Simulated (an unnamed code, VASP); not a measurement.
## Two plane-wave programs on CaF2

File INCAR:

```
  ALGO = Normal
  EDIFF = 1E-6
  ENCUT = 600
  GGA = PE
  GGA_COMPAT = F
  ISIF = 2
  ISMEAR = 0
  LASPH = T
  LCHARG = F
  LREAL = F
  LWAVE = F
  NBANDS = 19
  NELM = 120
  PREC = Accurate
  SIGMA = 0.05
```

File KPOINTS:

```
k-points
0
Gamma
  10 10 10
```

Contents of POSCAR:

```
CaF2
1.0
    0.0000000000      2.9670845359      2.3143259380
    2.9670845359      0.0000000000      2.3143259380
    2.9670845359      2.9670845359      0.0000000000
Ca F
1 2
Direct
    0.0000000000      0.0000000000      0.0000000000
    0.2500000000      0.2500000000      0.2500000000
    0.7500000000      0.7500000000      0.7500000000
```

Input for the unnamed code:

```yaml
crystal:
  lattice:
    - [0.0, 2.9670845359, 2.314325938]
    - [2.9670845359, 0.0, 2.314325938]
    - [2.9670845359, 2.9670845359, 0.0]
  atoms:
    - { symbol: Ca, position: [0.0, 0.0, 0.0] }
    - { symbol: F, position: [0.25, 0.25, 0.25] }
    - { symbol: F, position: [0.75, 0.75, 0.75] }
basis:
  ecutwfc: 420
kpoints:
  mp_grid: { grid: [10, 10, 10] }
hamiltonian:
  xc: pbe
scf:
  occupations: { method: gaussian, width: 0.05 }
output:
  forces: true
  stress: true
  eigenvalues: true
  write_density: true
  write_potential: true
  elf: true
  volumetric_format: npy
```

Alike in both runs: task single point; functional PBE; k mesh 10 × 10 × 10; occupations gaussian, width 0.05 eV; no spin polarisation.

|  | VASP | unnamed code |
| --- | --- | --- |
| version | VASP 6.6.1 | unnamed code |
| potentials or method | VASP PAW PBE potentials, release 64 (Ca_sv, F), cutoff 600 eV | scalar-relativistic, plane waves, PAW |
| valence electrons in the cell | 24 | 24 |

|  | VASP | unnamed code | unnamed code less VASP |
| --- | --- | --- | --- |
| gap on the k mesh at the Fermi level (eV) | 5.09 | 5.11 | +0.021 |
| least direct gap on the mesh (eV) | 5.19 | 5.21 | +0.020 |
| pressure (GPa) | 3.4 | 3.3 | -0.14 |
| traceless stress, the component that is largest in VASP (GPa) | 22.32 | 22.43 | +0.108 |

With one functional, cell and mesh, what is left measures potentials, basis and numerics.

How long it took:

|  | unnamed code | VASP |
| --- | --- | --- |
| wall time | 12 s | not given |
| run on | 1 thread | 1 core |
| processor | Intel Xeon at 2.5 GHz (Skylake/Cascade Lake) | Intel Xeon 8259CL |
| launch command | `dft run input.yaml --threads 1 --pin off --max-ram 2560MiB --backend cpu --events-out ev --progress --plain --runs-dir out` | `mpirun -np 1 vasp_std > vasp.out` |

Each run was timed once on a shared host, so it is rough. A time includes anything else that the run computed. The unnamed code was a development build. These times show the scale of the cost.
